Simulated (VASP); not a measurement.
# Cr (Fm-3m) in VASP: further runs

Runs on Cr. Level: PBE. Tasks: single point.

Everything below comes from runs of VASP 6.6.1. Logs are shortened: lines on timing, memory, paths and dates and some standing lists are left out, and cuts for length are marked.

### 1 The cell of the first run

Symmetry: Fm-3m, No. 225, cubic system. Conventional cell: a = 3.624 Å, b = 3.624 Å, c = 3.624 Å, α = 90.00°, β = 90.00°, γ = 90.00°. Cr (site symmetry m-3m) has 12 Cr at 2.56 Å within 3.4 Å.

### 2 Single point, PBE

INCAR reads:

```
PREC = Accurate
ENCUT = 520
EDIFF = 1E-6
ISMEAR = -1
SIGMA = 0.1
LREAL = False
LASPH = True
NELM = 100
ALGO = Normal
ISIF = 2
LWAVE = False
LCHARG = False
GGA = PE
NBANDS = 12
```

KPOINTS reads:

```
regular mesh
0
Gamma
  15 15 15
```

POSCAR reads:

```
Cr
1.0
    0.0000000000      1.8122410358      1.8122410358
    1.8122410358      0.0000000000      1.8122410358
    1.8122410358      1.8122410358      0.0000000000
Cr
1
Direct
    0.0000000000      0.0000000000      0.0000000000
```

Potentials or basis: VASP PAW PBE potentials, release 64 (Cr_pv).

On the command line:

```sh
> cat potpaw_PBE.64/Cr_pv/POTCAR > POTCAR
> mpirun -np 1 vasp_std > vasp.out
```

OUTCAR:

```text
PREC = Accurate
   ENCUT = 520
   EDIFF = 1E-6
   ISMEAR = -1
   LREAL = False
   LASPH = True
   NELM = 100
   ISIF = 2
   GGA = PE

 ion  position               nearest neighbor table
   1  0.000  0.000  0.000-

  LATTYP: Found a face centered cubic cell.
 ALAT       =     3.6244820716

  Lattice vectors:

 A1 = (   0.0000000000,   1.8122410358,   1.8122410358)
 A2 = (   1.8122410358,   0.0000000000,   1.8122410358)
 A3 = (   1.8122410358,   1.8122410358,   0.0000000000)

Analysis of symmetry for initial positions (statically):
=====================================================================
 Subroutine PRICEL returns:
 Original cell was already a primitive cell.

 Routine SETGRP: Setting up the symmetry group for a
 face centered cubic supercell.

 Subroutine GETGRP returns: Found 48 space group operations
[... 9 lines left out ...]

 Routine SETGRP: Setting up the symmetry group for a
 face centered cubic supercell.

 Subroutine GETGRP returns: Found 48 space group operations
[... 11 lines left out ...]
                                     Primitive cell

  volume of cell :      11.9036

  direct lattice vectors                    reciprocal lattice vectors
     0.000000000  1.812241036  1.812241036    -0.275901489  0.275901489  0.275901489
     1.812241036  0.000000000  1.812241036     0.275901489 -0.275901489  0.275901489
     1.812241036  1.812241036  0.000000000     0.275901489  0.275901489 -0.275901489

  length of vectors
     2.562895851  2.562895851  2.562895851     0.477875397  0.477875397  0.477875397

  position of ions in fractional coordinates (direct lattice)
     0.000000000  0.000000000  0.000000000

  ion indices of the primitive-cell ions
   primitive index   ion index
                 1           1

----------------------------------------------------------------------------------------

 KPOINTS: regular mesh

Automatic generation of k-mesh.
 Grid dimensions read from file:
 generate k-points for:   15   15   15

 Generating k-lattice:

  Cartesian coordinates                     Fractional coordinates (reciprocal lattice)
    -0.018393433  0.018393433  0.018393433     0.066666667  0.000000000  0.000000000
     0.018393433 -0.018393433  0.018393433     0.000000000  0.066666667  0.000000000
     0.018393433  0.018393433 -0.018393433     0.000000000  0.000000000  0.066666667

  Length of vectors
     0.031858360  0.031858360  0.031858360
[... 51 lines left out ...]
   LASPH  =      T    aspherical Exc in radial PAW
   ENCUT  =  520.0 eV  38.22 Ry    6.18 a.u.   4.77  4.77  4.77*2*pi/ulx,y,z
   NELM   =    100;   NELMIN=  2; NELMDL= -5     # of ELM steps
   EDIFF  = 0.1E-05   stopping-criterion for ELM
   LREAL  =      F    real-space projection
   EDIFFG = 0.1E-04   stopping-criterion for IOM
   NSW    =      0    number of steps for IOM
   IBRION =     -1    ionic relax: 0-MD 1-quasi-New 2-CG
   NFREE  =      0    steps in history (QN), initial steepest desc. (CG)
   ISIF   =      2    stress and relaxation
   ISYM   =      2    0-nonsym 1-usesym 2-fastsym
   POTIM  = 0.5000    time-step for ionic-motion
   TEBEG  =    0.0;   TEEND  =   0.0 temperature during run
   PSTRESS=    0.0 pullay stress
   NELECT =      12.0000    total number of electrons
   NUPDOWN=      -1.0000    fix difference up-down
   EMIN   =  10.00;   EMAX   =-10.00  energy-range for DOS
   EFERMI =   0.00;   METHOD = LEGACY
   ISMEAR =    -1;   SIGMA  =   0.10  broadening in eV -4-tet -1-fermi 0-gaus
   EFERMI_NEDOS =   21; number of points for ismear=-14 and -15
   IALGO  =     38    algorithm
   IMIX   =      4    mixing-type and parameters
     AMIX     =   0.40;   BMIX     =  1.00
     AMIX_MAG =   1.60;   BMIX_MAG =  1.00
  volume/ion in A,a.u.               =      11.90        80.33
  Fermi-wavevector in a.u.,A,eV,Ry     =   1.641507  3.101998 36.661494  2.694544
  Thomas-Fermi vector in A             =   2.731965
   LORBIT       =      0    0 simple, 1 ext, 2 COOP (PROOUT), +10 PAW based schemes
   GGA     = PE    functional components
   LHFCALC =     F    Hartree Fock is set to
   AEXX    =    0.0000 exact exchange contribution
   IVDW    =     0    specifies the selected vdW correction
   LEPSILON=     F    determine dielectric tensor
   LRPA    =     F    only Hartree local field effects (RPA)
 non-spin polarized calculation
  energy-cutoff  :      520.00
  volume of cell :       11.90
 maximum number of plane-waves:       331
   NGX =  9   NGY =  9   NGZ =  9

 number of electron      12.0000010 magnetization

 Free energy of the ion-electron system (eV)
  ---------------------------------------------------
  ext. energy  EPLUGINS =         0.00000000
  ---------------------------------------------------
  free energy    TOTEN  =        -9.15222360 eV

  energy without entropy =       -9.09296789  energy(sigma->0) =       -9.12259574

 E-fermi :  10.3178     XC(G=0): -13.4853

 val. band max:       10.3052658238   @ k =   0.2667   0.2000   0.0000
 cond. band min:      10.3712253347   @ k =   0.4000   0.1333   0.0000
 fundamental gap:      0.0659595110
 Fermi energy:        10.3177830631

 k-point     1 :       0.0000    0.0000    0.0000
  band No.  band energies     occupation
      1     -32.0671      2.00000
      2     -32.0671      2.00000
      3     -32.0671      2.00000
      4       2.8096      2.00000
      5       9.8794      1.97534
      6       9.8794      1.97534
      7       9.8794      1.97534
      8      11.6312      0.00000
      9      11.6312      0.00000
     10      17.8243      0.00000
     11      30.0939      0.00000
     12      35.6918      0.00000
[... 331 lines left out ...]
 k-point    24 :       0.2000    0.1333    0.0000
  band No.  band energies     occupation
      1     -32.3057      2.00000
      2     -32.1412      2.00000
      3     -32.1345      2.00000
      4       4.3143      2.00000
      5       9.0615      1.99999
      6      10.3940      0.63630
      7      10.4664      0.36899
      8      11.0058      0.00205
      9      11.9113      0.00000
     10      17.8239      0.00000
     11      29.9490      0.00000
     12      31.1969      0.00000

 [... further k-points ...]
[... 5 lines left out ...]
  --------------------------------------------------------------------------------------
  -------------------------------------------------------------------------------------
  Total       -0.0341582     -0.0341582     -0.0341582      0.0000000      0.0000000      0.0000000
  in kB       -4.5975568     -4.5975568     -4.5975568      0.0000000      0.0000000      0.0000000
  external PRESSURE =      -4.5975568 kB  Pullay stress =       0.0000000 kB

 VOLUME and BASIS-vectors are now :
 -----------------------------------------------------------------------------
  energy-cutoff  :      520.00
  volume of cell :       11.90
      direct lattice vectors                 reciprocal lattice vectors
     0.000000000  1.812241036  1.812241036    -0.275901489  0.275901489  0.275901489
     1.812241036  0.000000000  1.812241036     0.275901489 -0.275901489  0.275901489
     1.812241036  1.812241036  0.000000000     0.275901489  0.275901489 -0.275901489

 POSITION                                       TOTAL-FORCE (eV/Angst)
 -----------------------------------------------------------------------------------
      0.00000      0.00000      0.00000         0.000000      0.000000      0.000000
 -----------------------------------------------------------------------------------
    total drift:                                0.000000      0.000000      0.000000

  FREE ENERGIE OF THE ION-ELECTRON SYSTEM (eV)
  ---------------------------------------------------
  free  energy   TOTEN  =        -9.1522235954 eV

  energy  without entropy=       -9.0929678890  energy(sigma->0) =       -9.12259574
```

OSZICAR:

```text
N       E                     dE             d eps       ncg     rms          rms(c)
DAV:   1     0.795815909694E+02    0.79582E+02   -0.70859E+03  2904   0.120E+03
DAV:   2    -0.952293165234E+01   -0.89105E+02   -0.86009E+02  2936   0.294E+02
DAV:   3    -0.107545801662E+02   -0.12316E+01   -0.12212E+01  3204   0.413E+01
DAV:   4    -0.107612282503E+02   -0.66481E-02   -0.66478E-02  3160   0.306E+00
DAV:   5    -0.107613121617E+02   -0.83911E-04   -0.83911E-04  3208   0.314E-01    0.122E+01
DAV:   6    -0.918271321913E+01    0.15786E+01   -0.40586E+00  3040   0.354E+01    0.185E+00
DAV:   7    -0.916250794232E+01    0.20205E-01   -0.83323E-02  2936   0.428E+00    0.915E-01
DAV:   8    -0.915250874405E+01    0.99992E-02   -0.33958E-03  3216   0.885E-01    0.177E-01
DAV:   9    -0.915222437141E+01    0.28437E-03   -0.82224E-04  2920   0.475E-01    0.420E-02
DAV:  10    -0.915222793045E+01   -0.35590E-05   -0.16629E-05  3168   0.491E-02    0.625E-03
DAV:  11    -0.915222361812E+01    0.43123E-05   -0.79669E-07  1808   0.147E-02    0.914E-04
DAV:  12    -0.915222359537E+01    0.22756E-07   -0.18231E-08  1460   0.178E-03
   1 F= -.91522236E+01 E0= -.91225957E+01  d E =-.592557E-01
```

Run time: 11 s. Hardware: 1 thread of Intel Xeon 6975P-C, shared host; peak memory 0.13 GiB.

Results:

- Free energy: -9.1522 eV
- Pressure: -0.5 GPa
- Band gap on the k mesh: zero (band 6 reaches 12.78 eV, above the bottom of band 7 at 9.88 eV)

Levels at points of the mesh, in eV from the Fermi level:
| k point | band 3 | band 4 | band 5 | band 6 | band 7 | band 8 | band 9 | band 10 |
| --- | --- | --- | --- | --- | --- | --- | --- | --- |
| (0.00, 0.00, 0.00) | -42.38 | -7.51 | -0.44 | -0.44 | -0.44 | 1.31 | 1.31 | 7.51 |

Caveat: the run has no spin polarisation. Spin polarisation is off, so any magnetic state and its effect on volume and gap are missing.

### 3 Single point, PBE (volume scaled by 0.88)

INCAR reads:

```
SYSTEM = Cr
  PREC = Accurate
  ENCUT = 520
  EDIFF = 1E-6
  ISMEAR = -1
  SIGMA = 0.1
  LREAL = .False.
  LASPH = .True.
  NELM = 60
  ALGO = Normal
  ISIF = 2
  LWAVE = .False.
  LCHARG = .False.
  GGA = PE
  NBANDS = 12
```

KPOINTS reads:

```
Automatic mesh
0
Gamma
  17 17 17
  0 0 0
```

POSCAR reads:

```
Cr
1.0
    0.0000000000      1.7366415369      1.7366415369
    1.7366415369      0.0000000000      1.7366415369
    1.7366415369      1.7366415369      0.0000000000
Cr
1
Direct
    0.0000000000      0.0000000000      0.0000000000
```

Potentials or basis: VASP PAW PBE potentials, release 64 (Cr_pv).

On the command line:

```sh
> cat potpaw_PBE.64/Cr_pv/POTCAR > POTCAR
> mpirun -np 1 vasp_std > vasp.out
```

Run time: 11 s. Hardware: 1 thread of Intel Xeon 6975P-C, shared host; peak memory 0.13 GiB.

Results (log left out):

* Free energy: -9.0003 eV
* Pressure: 38.6 GPa
* Band gap on the k mesh: zero (band 6 reaches 15.11 eV, above the bottom of band 7 at 11.61 eV)

Levels at points of the mesh, in eV from the Fermi level:
```
           k point  band 2  band 3  band 4  band 5  band 6  band 7  band 8  band 9  band 10  band 11
(0.00, 0.00, 0.00)  -42.13  -42.13   -7.90   -0.55   -0.55   -0.55    1.56    1.56     7.68    20.59
```

Caveat: the run has no spin polarisation.

### 4 Single point, PBE (volume scaled by 0.92)

INCAR reads:

```
  ALGO = Normal
  EDIFF = 1E-7
  ENCUT = 520
  GGA = PE
  ISIF = 2
  ISMEAR = -1
  LASPH = T
  LCHARG = F
  LREAL = F
  LWAVE = F
  NBANDS = 12
  NELM = 100
  PREC = Accurate
  SIGMA = 0.1
```

KPOINTS reads:

```
k-points
0
Gamma
  17 17 17
```

POSCAR reads:

```
Cr
1.0
    0.0000000000      1.7625653818      1.7625653818
    1.7625653818      0.0000000000      1.7625653818
    1.7625653818      1.7625653818      0.0000000000
Cr
1
Direct
    0.0000000000      0.0000000000      0.0000000000
```

On the command line:

```sh
> cat potpaw_PBE.64/Cr_pv/POTCAR > POTCAR
> mpirun -np 1 vasp_std > vasp.out
```

Run time: 14 s. Hardware: 1 thread of Intel Xeon 6975P-C, shared host; peak memory 0.14 GiB.

The run converged. Its results:

- Free energy: -9.0910 eV
- Pressure: 22.8 GPa
- Band gap on the k mesh: zero (band 6 reaches 14.27 eV, above the bottom of band 7 at 10.99 eV)

Levels at points of the mesh, in eV from the Fermi level:
```csv
k point,band 2,band 3,band 4,band 5,band 6,band 7,band 8,band 9,band 10,band 11
"(0.00, 0.00, 0.00)",-42.22,-42.22,-7.78,-0.51,-0.51,-0.51,1.47,1.47,7.61,20.31
```

Caveat: the run has no spin polarisation. Spin polarisation is off, so any magnetic state and its effect on volume and gap are missing.

### 5 Summary

| cell | k mesh | gap on the mesh (eV) | pressure (GPa) |
| --- | --- | --- | --- |
| a = 2.563 Å, angles 60.0°, 1 atom | 15 × 15 × 15 | none | -0.5 |
| a = 2.456 Å, angles 60.0°, 1 atom | 17 × 17 × 17 | none | 38.6 |
| a = 2.493 Å, angles 60.0°, 1 atom | 17 × 17 × 17 | none | 22.8 |

Alike in all rows: task single point; level PBE; potentials or basis VASP PAW PBE potentials, release 64 (Cr_pv); no spin polarisation; cutoff (eV) 520; smearing fermi-dirac 0.1 eV.

Caveats: the run has no spin polarisation.

Absolute energies hang on the potentials; compare differences alone.
